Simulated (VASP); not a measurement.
Write the native input for VASP 6.6.1 that does the following.

```
Task                   : single point
Functional             : r2SCAN
Potentials or basis    : VASP PAW PBE potentials, release 64 (Ga_d, As)
Cutoff                 : 550 eV
k mesh                 : 8 × 8 × 8
Occupations            : gaussian, width 0.01 eV
Spin                   : no spin polarisation
Dipole correction      : no
Further INCAR settings : ALGO = Normal; EDIFF = 1e-06; NBANDS = 16
```

GaAs:

```
Ga As
1.0
    -0.01095    2.82213    2.82213
     2.82213   -0.01095    2.82213
     2.82213    2.82213   -0.01095
Ga As
1 1
Direct
  0.99974 0.99974 0.99974
  0.25026 0.25026 0.25026
```

This cell differs from its parent crystal: strain along [111] -0.6%.

These files were run (other wordings do the same):

POSCAR

```
GaAs
1.0
   -0.0109545957      2.8221304990      2.8221304990
    2.8221304990     -0.0109545957      2.8221304990
    2.8221304990      2.8221304990     -0.0109545957
Ga As
1 1
Direct
   -0.0002598000     -0.0002598000     -0.0002598000
    0.2502598000      0.2502598000      0.2502598000
```

INCAR.step1

```
SYSTEM = GaAs
PREC = Accurate
ENCUT = 550
ISMEAR = 0
SIGMA = 0.01
LREAL = .FALSE.
LASPH = .TRUE.
NELM = 120
NBANDS = 16
GGA = PE
ALGO = Normal
EDIFF = 1E-5
LWAVE = .TRUE.
LCHARG = .FALSE.
GGA_COMPAT = .FALSE.
```

INCAR.step2

```
SYSTEM = GaAs
PREC = Accurate
ENCUT = 550
EDIFF = 1E-6
ISMEAR = 0
SIGMA = 0.01
LREAL = .FALSE.
LASPH = .TRUE.
NELM = 120
ALGO = Normal
ISIF = 2
LWAVE = .FALSE.
LCHARG = .FALSE.
METAGGA = R2SCAN
LMIXTAU = .TRUE.
NBANDS = 16
ISTART = 1
GGA_COMPAT = .FALSE.
```

KPOINTS

```
Automatic mesh
0
G
  8 8 8
  0 0 0
```

Potentials or basis: VASP PAW PBE potentials, release 64 (Ga_d, As).

Run with:

```sh
$ cat potpaw_PBE.64/Ga_d/POTCAR potpaw_PBE.64/As/POTCAR > POTCAR
$ cp INCAR.step1 INCAR
$ mpirun -np 1 vasp_std > vasp.out
$ cp INCAR.step2 INCAR
$ mpirun -np 1 vasp_std > vasp.out
```

Results of the run:

The pressure is 0.6 GPa and the band gap on the k mesh is 0.96 eV, direct.

Caveat: the cell differs from its parent crystal (strain along [111] -0.6%); the PAW data sets were made with another functional, which shifts forces and pressure a little.

It took 3.2 min on 1 thread of Intel Xeon 8259CL (shared host), peak memory 0.22 GiB.
